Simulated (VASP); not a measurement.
Wanted: the native input for a VASP 6.6.1 run.

* Task: single point
* Functional: PBE
* Potentials or basis: VASP PAW PBE potentials, release 64 (Co, Pt, O)
* Cutoff: 520 eV
* k mesh: 18 × 18 × 18
* Occupations: gaussian, width 0.1 eV
* Spin: no spin polarisation
* Hubbard terms: Co d U = 3.32 eV
* Dipole correction: no
* Further INCAR settings: ALGO = Normal; EDIFF = 1e-06; NBANDS = 24

The structure of CoPtO2 lies in POSCAR:

```
CoPtO2
1.0
    1.4164358748      0.8177796336      5.9448772252
   -1.4164358748      0.8177796336      5.9448772252
    0.0000000000     -1.6355592672      5.9448772252
Co Pt O
1 1 2
Direct
    0.5000000000      0.5000000000      0.5000000000
    0.0000000000      0.0000000000      0.0000000000
    0.8881989805      0.8881989805      0.8881989805
    0.1118010195      0.1118010195      0.1118010195
```

The input as run:

INCAR

```
SYSTEM = CoPtO2
PREC = Accurate
ENCUT = 520
EDIFF = 1E-6
ISMEAR = 0
SIGMA = 0.1
LREAL = .FALSE.
LASPH = .TRUE.
NELM = 150
ALGO = Normal
ISIF = 2
LWAVE = .FALSE.
LCHARG = .TRUE.
LMAXMIX = 4
LDAU = .TRUE.
LDAUTYPE = 2
LDAUL = 2 -1 -1
LDAUU = 3.32 0 0
LDAUJ = 0 0 0
LDAUPRINT = 1
GGA = PE
LELF = .TRUE.
LVHAR = .TRUE.
NBANDS = 24
```

KPOINTS

```
regular mesh
0
G
  18 18 18
  0 0 0
```

Potentials or basis: VASP PAW PBE potentials, release 64 (Co, Pt, O).

Launch:

```sh
$ cat potpaw_PBE.64/Co/POTCAR potpaw_PBE.64/Pt/POTCAR potpaw_PBE.64/O/POTCAR > POTCAR
$ mpirun -np 1 vasp_std > vasp.out
```

It gave:

```yaml
Pressure: 3.8 GPa
Largest_force: 0.108 eV/Å
Band_gap_on_the_k_mesh: zero (an odd number of electrons rules out a gap without spin polarisation)
```

Caveat: the cell stands under pressure; spin-orbit coupling is left out, which moves the levels of the heavy elements; an odd number of electrons without spin polarisation forces a metal; a magnetic or distorted state may lie lower; the run has no spin polarisation; U without spin polarisation on a metal has little footing.

Wall time 70 min on 1 thread of Oxide Virtual Turin-like Processor (shared host), peak memory 0.77 GiB.
